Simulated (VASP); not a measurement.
Input of a VASP 6.6.1 run:

File INCAR:

```
SYSTEM = CsCaH3
PREC = Accurate
ENCUT = 500
EDIFF = 1E-6
ISMEAR = -1
SIGMA = 0.02
LREAL = .FALSE.
LASPH = .TRUE.
NELM = 120
ALGO = Normal
ISIF = 2
LWAVE = .FALSE.
LCHARG = .FALSE.
GGA = CA
NBANDS = 19
GGA_COMPAT = .FALSE.
```

Contents of KPOINTS:

```
Automatic mesh
0
G
  4 4 4
  0 0 0
```

File POSCAR:

```
CsCaH3
1.0
    4.6211860000      0.0308079067      0.0308079067
    0.0308079067      4.6211860000      0.0308079067
    0.0308079067      0.0308079067      4.6211860000
Cs Ca H
1 1 3
Direct
    0.0000000000      0.0000000000      0.0000000000
    0.5000000000      0.5000000000      0.5000000000
    0.5000000000      0.0000000000      0.5000000000
    0.0000000000      0.5000000000      0.5000000000
    0.5000000000      0.5000000000      0.0000000000
```

Potentials or basis: VASP PAW LDA potentials, release 64 (Cs_sv, Ca_sv, H).

Run with:

```sh
$ cat potpaw_LDA.64/Cs_sv/POTCAR potpaw_LDA.64/Ca_sv/POTCAR potpaw_LDA.64/H/POTCAR > POTCAR
$ mpirun -np 1 vasp_std > vasp.out
```

(1) Predict the band gap on the k mesh.

(2) Predict the pressure.

Answers

(1) 2.76 eV.

(2) -2.3 GPa.

Caveat: spin-orbit coupling is left out, which moves the levels of the heavy elements.

Cost: the LDA single point behind this (5 atoms in its input) took 17 s on one MPI rank of Intel Xeon 8481C. The host was shared, so the time is rough.
